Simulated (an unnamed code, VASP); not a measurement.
**Two plane-wave programs on WSe2**

```
CELL_PARAMETERS angstrom
1.66042 0.95864 7.85660
-1.66042 0.95864 7.85660
0.00000 -1.91728 7.85660
ATOMIC_POSITIONS crystal
W 0.00068 0.00068 0.00068
Se 0.40524 0.40524 0.40524
Se 0.26279 0.26279 0.26279
```

Alike in both runs: functional PBE; k mesh 9 × 9 × 9; occupations gaussian, width 0.02 eV; no spin polarisation.

The unnamed code relaxed the structure, and its values are those at the end. VASP's run is a single point on that final structure, the one shown.

|  | VASP | unnamed code |
| --- | --- | --- |
| version | VASP 6.6.1 | unnamed code |
| potentials or method | VASP PAW PBE potentials, release 64 (W_sv, Se) | scalar-relativistic, plane waves, PAW |
| plane-wave cutoff (eV) | 520 | 420 |
| valence electrons in the cell | 26 | 46 |

The unnamed code gave:

```
gap on the k mesh at the Fermi level (eV) : 1.55
least direct gap on the mesh (eV)         : 1.55
pressure (GPa)                            : -0.1
rms of the force components (eV/Å)        : 0.004
```

Estimate VASP's values.

gap on the k mesh at the Fermi level (eV): 1.55; least direct gap on the mesh (eV): 1.55; pressure (GPa): 0.2; rms of the force components (eV/Å): 0.016.

VASP's potentials hold 26 valence electrons a cell and the unnamed code's 46, so a difference there can come from the potentials and not from the codes.

Spin-orbit coupling is off throughout.

Run times:

|  | unnamed code | VASP |
| --- | --- | --- |
| wall time | 167 s | not given |
| run on | 1 thread | 1 core |
| processor | not recorded | Intel Xeon 6975P-C (Granite Rapids) |
| launch command | `dft run input.yaml --threads 1 --pin off --max-ram 1331MiB --backend cpu --events-out ev --progress --plain --runs-dir out` | `mpirun -np 1 vasp_std > vasp.out` |

Each time is that of a single run on a host shared with other jobs, which can slow it. The unnamed code's time covers its whole relaxation, of 5 steps. The unnamed code was a development build. These times show the scale of the cost.
